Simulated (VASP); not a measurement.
Runs of VASP 6.6.1 on MoS2. The structure is that of space group P6_3/mmc (No. 194), or close to it. The cells are those of the table. 

```csv
cell,gap on the mesh (eV),pressure (GPa),largest force (eV/Å)
"a = 3.079, b = 3.079, c = 11.942 Å, angles 90.0, 90.0, 120.0°, 6 atoms",0.78,(b),2.20
"a = 3.142, b = 3.142, c = 13.073 Å, angles 90.0, 90.0, 120.0°, 6 atoms",1.15,-5.9,1.10
"a = 3.047, b = 3.047, c = 12.696 Å, angles 90.0, 90.0, 120.0°, 6 atoms",1.14,(a),0.38
"a = 3.079, b = 3.079, c = 12.068 Å, angles 90.0, 90.0, 120.0°, 6 atoms",(d),15.1,1.83
"a = 3.110, b = 3.110, c = 12.068 Å, angles 90.0, 90.0, 120.0°, 6 atoms",0.79,11.0,1.55
"a = 2.985, b = 2.985, c = 13.199 Å, angles 90.0, 90.0, 120.0°, 6 atoms",1.13,8.4,0.36
"a = 3.110, b = 3.110, c = 12.445 Å, angles 90.0, 90.0, 120.0°, 6 atoms",0.97,4.9,0.53
"a = 3.236, b = 3.236, c = 12.445 Å, angles 90.0, 90.0, 120.0°, 6 atoms",0.69,(c),0.29
"a = 3.047, b = 3.047, c = 12.068 Å, angles 90.0, 90.0, 120.0°, 6 atoms",0.87,19.6,2.13
"a = 3.110, b = 3.110, c = 13.199 Å, angles 90.0, 90.0, 120.0°, 6 atoms",1.23,-4.6,1.18
"a = 3.204, b = 3.204, c = 12.319 Å, angles 90.0, 90.0, 120.0°, 6 atoms",0.68,-2.5,0.19
"a = 3.173, b = 3.173, c = 12.193 Å, angles 90.0, 90.0, 120.0°, 6 atoms",0.67,2.1,0.71
```

Alike in all rows: task single point; level PBEsol; potentials or basis VASP PAW PBE potentials, release 64 (Mo_sv, S); no spin polarisation; k mesh 12 × 12 × 2; cutoff (eV) 520; smearing methfessel-paxton 0.2 eV.

Question: Estimate the missing entries.

Answer: (a) 8.3; (b) 17.5; (c) -6.4; (d) 0.84.

Caveats: the PAW data sets were made with another functional, which shifts forces and pressure a little; this functional lacks dispersion, which binds layers or chains, so the pressure and a relaxed spacing across them are unreliable; the cell stands under pressure (at least some runs); the stress differs along the axes, from 15 to 23 GPa (at least some runs); the stress differs along the axes, from -11 to -3 GPa (at least some runs); the stress differs along the axes, from 4 to 11 GPa (at least some runs); the stress differs along the axes, from 13 to 19 GPa (at least some runs).

A k mesh can miss the band edges, and the runs leave out spin-orbit coupling on Mo.

Run times: 12 timed runs behind this (PBEsol single point; inputs of 6 atoms) took 49 to 91 s of wall time each (median 85 s), on one MPI rank of various AMD EPYC and Intel Xeon processors. Launch command: `mpirun -np 1 vasp_std > vasp.out`. The hosts were shared with other jobs.
